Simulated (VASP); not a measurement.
# Hf (Im-3m) in VASP: single point with r2SCAN

Aim: the single point of Hf with r2SCAN.

Everything below comes from runs of VASP 6.6.1. Logs are shortened: lines on timing, memory, paths and dates and some standing lists are left out, and cuts for length are marked.

### 1 The cell of the first run

It takes space group Im-3m (No. 229, cubic). The conventional cell has a = 3.536 Å, b = 3.536 Å, c = 3.536 Å, α = 90.00°, β = 90.00°, γ = 90.00°. Within 4.0 Å of Hf (site symmetry m-3m) lie 14 Hf at 3.06 to 3.54 Å.

This isn't the form of Hf at room conditions, which is hcp.

### 2 Single point, r2SCAN (22.10 Å³/atom)

POSCAR

```
Hf
1.0
   -1.7679019289      1.7679019289      1.7679019289
    1.7679019289     -1.7679019289      1.7679019289
    1.7679019289      1.7679019289     -1.7679019289
Hf
1
Direct
    0.0000000000      0.0000000000      0.0000000000
```

INCAR.step1

```
SYSTEM = Hf
PREC = Accurate ; ENCUT = 550
ISMEAR = 0 ; SIGMA = 0.05
LREAL = .FALSE. ; LASPH = .TRUE.
NELM = 120 ; NBANDS = 11
GGA = PE ; ALGO = Normal
EDIFF = 1E-5 ; LWAVE = .TRUE.
LCHARG = .FALSE. ; GGA_COMPAT = .FALSE.
```

INCAR.step2

```
SYSTEM = Hf
PREC = Accurate ; ENCUT = 550
EDIFF = 1E-6 ; ISMEAR = 0
SIGMA = 0.05 ; LREAL = .FALSE.
LASPH = .TRUE. ; NELM = 120
ALGO = Normal ; ISIF = 2
LWAVE = .FALSE. ; LCHARG = .FALSE.
METAGGA = R2SCAN ; LMIXTAU = .TRUE.
NBANDS = 11 ; ISTART = 1
GGA_COMPAT = .FALSE.
```

KPOINTS

```
regular mesh
0
G
  16 16 16
  0 0 0
```

Potentials or basis: VASP PAW PBE potentials, release 64 (Hf_pv).

The run is started by

```sh
> cat potpaw_PBE.64/Hf_pv/POTCAR > POTCAR
> cp INCAR.step1 INCAR
> mpirun -np 1 vasp_std > vasp.out
> cp INCAR.step2 INCAR
> mpirun -np 1 vasp_std > vasp.out
```

OUTCAR:

```text
SYSTEM = Hf
   PREC = Accurate
   ENCUT = 550
   EDIFF = 1E-6
   ISMEAR = 0
   LREAL = .FALSE.
   LASPH = .TRUE.
   NELM = 120
   ISIF = 2
   METAGGA = R2SCAN
   ISTART = 1

 ion  position               nearest neighbor table
   1  0.000  0.000  0.000-

  LATTYP: Found a body centered cubic cell.
 ALAT       =     3.5358038578

  Lattice vectors:

 A1 = (  -1.7679019289,   1.7679019289,   1.7679019289)
 A2 = (   1.7679019289,  -1.7679019289,   1.7679019289)
 A3 = (   1.7679019289,   1.7679019289,  -1.7679019289)

Analysis of symmetry for initial positions (statically):
=====================================================================
 Subroutine PRICEL returns:
 Original cell was already a primitive cell.

 Routine SETGRP: Setting up the symmetry group for a
 body centered cubic supercell.

 Subroutine GETGRP returns: Found 48 space group operations
 (whereof 48 operations were pure point group operations)
 out of a pool of 48 trial point group operations.

The static configuration has the point symmetry O_h .

Analysis of symmetry for dynamics (positions and initial velocities):
=====================================================================
 Subroutine PRICEL returns:
 Original cell was already a primitive cell.

 Routine SETGRP: Setting up the symmetry group for a
 body centered cubic supercell.

 Subroutine GETGRP returns: Found 48 space group operations
 (whereof 48 operations were pure point group operations)
 out of a pool of 48 trial point group operations.

The dynamic configuration has the point symmetry O_h .

 Subroutine INISYM returns: Found 48 space group operations
 (whereof 48 operations are pure point group operations),
 and found     1 'primitive' translations

----------------------------------------------------------------------------------------

                                     Primitive cell

  volume of cell :      22.1021

  direct lattice vectors                    reciprocal lattice vectors
    -1.767901929  1.767901929  1.767901929     0.000000000  0.282821118  0.282821118
     1.767901929 -1.767901929  1.767901929     0.282821118  0.000000000  0.282821118
     1.767901929  1.767901929 -1.767901929     0.282821118  0.282821118  0.000000000

  length of vectors
     3.062095964  3.062095964  3.062095964     0.399969461  0.399969461  0.399969461

  position of ions in fractional coordinates (direct lattice)
     0.000000000  0.000000000  0.000000000
[... 81 lines left out ...]
   NFREE  =      0    steps in history (QN), initial steepest desc. (CG)
   ISIF   =      2    stress and relaxation
   ISYM   =      2    0-nonsym 1-usesym 2-fastsym
   POTIM  = 0.5000    time-step for ionic-motion
   TEBEG  =    0.0;   TEEND  =   0.0 temperature during run
   PSTRESS=    0.0 pullay stress
   NELECT =      10.0000    total number of electrons
   NUPDOWN=      -1.0000    fix difference up-down
   EMIN   =  10.00;   EMAX   =-10.00  energy-range for DOS
   EFERMI =   0.00;   METHOD = LEGACY
   ISMEAR =     0;   SIGMA  =   0.05  broadening in eV -4-tet -1-fermi 0-gaus
   EFERMI_NEDOS =   21; number of points for ismear=-14 and -15
   IALGO  =     38    algorithm
   IMIX   =      4    mixing-type and parameters
     AMIX     =   0.40;   BMIX     =  1.00
     AMIX_MAG =   1.60;   BMIX_MAG =  1.00
  volume/ion in A,a.u.               =      22.10       149.15
  Fermi-wavevector in a.u.,A,eV,Ry     =   1.256792  2.374992 21.490750  1.579526
  Thomas-Fermi vector in A             =   2.390482
   LORBIT       =      0    0 simple, 1 ext, 2 COOP (PROOUT), +10 PAW based schemes
   METAGGA = R2SCAN    functional components
   LHFCALC =     F    Hartree Fock is set to
   AEXX    =    0.0000 exact exchange contribution
   IVDW    =     0    specifies the selected vdW correction
   LEPSILON=     F    determine dielectric tensor
   LRPA    =     F    only Hartree local field effects (RPA)
 non-spin polarized calculation
 Gauss-broadening in eV      SIGMA  =   0.05
  energy-cutoff  :      550.00
  volume of cell :       22.10
 maximum number of plane-waves:       682
   NGX = 11   NGY = 11   NGZ = 11

 number of electron      10.0000000 magnetization

 Free energy of the ion-electron system (eV)
  ---------------------------------------------------
  ext. energy  EPLUGINS =         0.00000000
  ---------------------------------------------------
  free energy    TOTEN  =       -44.94136734 eV

  energy without entropy =      -44.93922085  energy(sigma->0) =      -44.94029409

 E-fermi :   4.5295     XC(G=0): -12.2292

 val. band max:        4.5288122488   @ k =   0.2500   0.0625   0.0625
 cond. band min:       4.5314863907   @ k =  -0.3750   0.3750   0.0625
 fundamental gap:      0.0026741420
 Fermi energy:         4.5294710200

 k-point     1 :       0.0000    0.0000    0.0000
  band No.  band energies     occupation
      1     -26.3855      2.00000
      2     -26.3855      2.00000
      3     -26.3855      2.00000
      4      -2.8893      2.00000
      5       6.3212      0.00000
      6       6.3212      0.00000
      7       6.3212      0.00000
      8       9.1788      0.00000
      9       9.1788      0.00000
     10      16.7252      0.00000
     11      18.5450      0.00000
[... 309 lines left out ...]
 k-point    24 :       0.2500    0.1875    0.0000
  band No.  band energies     occupation
      1     -27.0725      2.00000
      2     -26.6666      2.00000
      3     -26.4599      2.00000
      4       1.2014      2.00000
      5       4.0674      2.00000
      6       4.6346      0.00294
      7       8.5786      0.00000
      8       9.9713      0.00000
      9      11.3933      0.00000
     10      16.3016      0.00000
     11      16.7278      0.00000

 [... further k-points ...]

------------------------ aborting loop because EDIFF is reached ----------------------------------------

  FORCE on cell =-STRESS in cart. coord.  units (eV):
  Direction    XX          YY          ZZ          XY          YZ          ZX
  --------------------------------------------------------------------------------------
  -------------------------------------------------------------------------------------
  Total       -0.0437852     -0.0437852     -0.0437852      0.0000000     -0.0000000      0.0000000
  in kB       -3.1739763     -3.1739763     -3.1739763      0.0000000     -0.0000000      0.0000000
  external PRESSURE =      -3.1739763 kB  Pullay stress =       0.0000000 kB

 VOLUME and BASIS-vectors are now :
 -----------------------------------------------------------------------------
  energy-cutoff  :      550.00
  volume of cell :       22.10
      direct lattice vectors                 reciprocal lattice vectors
    -1.767901929  1.767901929  1.767901929     0.000000000  0.282821118  0.282821118
     1.767901929 -1.767901929  1.767901929     0.282821118  0.000000000  0.282821118
     1.767901929  1.767901929 -1.767901929     0.282821118  0.282821118  0.000000000

 POSITION                                       TOTAL-FORCE (eV/Angst)
 -----------------------------------------------------------------------------------
      0.00000      0.00000      0.00000         0.000000     -0.000000      0.000000
 -----------------------------------------------------------------------------------
    total drift:                                0.000000      0.000000     -0.000000

  FREE ENERGIE OF THE ION-ELECTRON SYSTEM (eV)
  ---------------------------------------------------
  free  energy   TOTEN  =       -44.9413673407 eV

  energy  without entropy=      -44.9392208483  energy(sigma->0) =      -44.94029409
```

OSZICAR.step1:

```text
N       E                     dE             d eps       ncg     rms          rms(c)
DAV:   1     0.136335060073E+02    0.13634E+02   -0.58636E+03  3198   0.878E+02
DAV:   2    -0.960782465953E+01   -0.23241E+02   -0.22473E+02  4065   0.159E+02
DAV:   3    -0.100776868574E+02   -0.46986E+00   -0.46581E+00  3949   0.153E+01
DAV:   4    -0.100794513078E+02   -0.17645E-02   -0.17641E-02  3707   0.115E+00
DAV:   5    -0.100794608472E+02   -0.95393E-05   -0.95392E-05  3931   0.751E-02    0.450E+01
DAV:   6    -0.983039279536E+01    0.24907E+00   -0.21332E-01  3571   0.342E+00    0.259E+01
DAV:   7    -0.974969485598E+01    0.80698E-01   -0.29232E-01  3595   0.387E+00    0.148E+00
DAV:   8    -0.974665462621E+01    0.30402E-02   -0.17062E-02  3628   0.937E-01    0.691E-01
DAV:   9    -0.974664245230E+01    0.12174E-04   -0.20251E-04  3959   0.121E-01    0.628E-02
DAV:  10    -0.974664628869E+01   -0.38364E-05   -0.11853E-05  3589   0.288E-02
   1 F= -.97466463E+01 E0= -.97459755E+01  d E =-.134164E-02
```

Run time: 2.8 min. Hardware: 1 thread of Intel Xeon 8481C, shared host; peak memory 0.17 GiB.

What came out:

```
Free energy            : -44.9414 eV
Pressure               : -0.3 GPa
Band gap on the k mesh : zero (bands 5 and 6 overlap by 2.53 eV)
```

Levels at points of the mesh, in eV from the Fermi level:
| k point | band 2 | band 3 | band 4 | band 5 | band 6 | band 7 | band 8 | band 9 |
| --- | --- | --- | --- | --- | --- | --- | --- | --- |
| (0.00, 0.00, 0.00) | -30.91 | -30.91 | -7.42 | 1.79 | 1.79 | 1.79 | 4.65 | 4.65 |
| (0.50, 0.00, 0.00) | -31.19 | -30.92 | -3.50 | -0.39 | 0.92 | 4.53 | 5.54 | 8.05 |
| (0.50, 0.50, 0.50) | -31.52 | -31.52 | -2.75 | -2.75 | 7.20 | 7.20 | 7.20 | 7.61 |

Caveat: the PAW data sets were made with another functional, which shifts forces and pressure a little; spin-orbit coupling is left out, which moves the levels of the heavy elements.
